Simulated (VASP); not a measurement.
Set up this calculation in VASP 6.6.1, as the native input.

```yaml
Task: single point
Functional: PBE
Dispersion: D3(BJ)
Potentials_or_basis: VASP PAW PBE potentials, release 64 (C)
Cutoff: 520 eV
k_mesh: 15 × 15 × 15
Occupations: gaussian, width 0.05 eV
Spin: no spin polarisation
Dipole_correction: no
Further_INCAR_settings: ALGO = Normal; EDIFF = 1e-06; NBANDS = 11
```

The structure of C lies in POSCAR:

```
C
1.0
    1.2324809262      0.7115731945      3.3609366220
   -1.2324809262      0.7115731945      3.3609366220
    0.0000000000     -1.4231463891      3.3609366220
C
2
Direct
    0.1700642025      0.1700642025      0.1384441243
    0.8299357975      0.8299357975      0.8615558757
```

This cell differs from its parent crystal: atoms displaced along several vibrational modes.

The input as run:

INCAR

```
SYSTEM = C
PREC     = Accurate       ! precision mode
ENCUT    = 520            ! plane-wave cutoff, eV
EDIFF    = 1E-6           ! SCF threshold, eV
ISMEAR   = 0              ! smearing method
SIGMA    = 0.05           ! smearing width, eV
LREAL    = .False.        ! projectors in reciprocal space
LASPH    = .True.         ! aspherical terms in the spheres
NELM     = 80             ! most SCF steps
ALGO     = Normal         ! electronic algorithm
ISIF     = 2              ! what is computed and relaxed
LWAVE    = .False.        ! write WAVECAR
LCHARG   = .False.        ! write CHGCAR
GGA      = PE             ! functional
IVDW     = 12             ! dispersion correction
NBANDS   = 11             ! bands
```

KPOINTS

```
Automatic mesh
0
Gamma
  15 15 15
  0 0 0
```

Potentials or basis: VASP PAW PBE potentials, release 64 (C).

Run with:

```sh
$ cat potpaw_PBE.64/C/POTCAR > POTCAR
$ mpirun -np 1 vasp_std > vasp.out
```

It gave:

```
Pressure                   : 2.4 GPa
Largest force              : 4.704 eV/Å
Dispersion energy per atom : -0.156 eV
```

Caveat: the cell differs from its parent crystal (atoms displaced along several vibrational modes); the stress differs along the axes, from -3 to 13 GPa; forces of over 1 eV/Å act on the atoms, so gaps and moduli don't describe the material at rest.

Run time: 2.9 min on 1 thread of Intel(R) Xeon(R) Platinum 8488C (Sapphire Rapids) (shared host), peak memory 0.27 GiB.
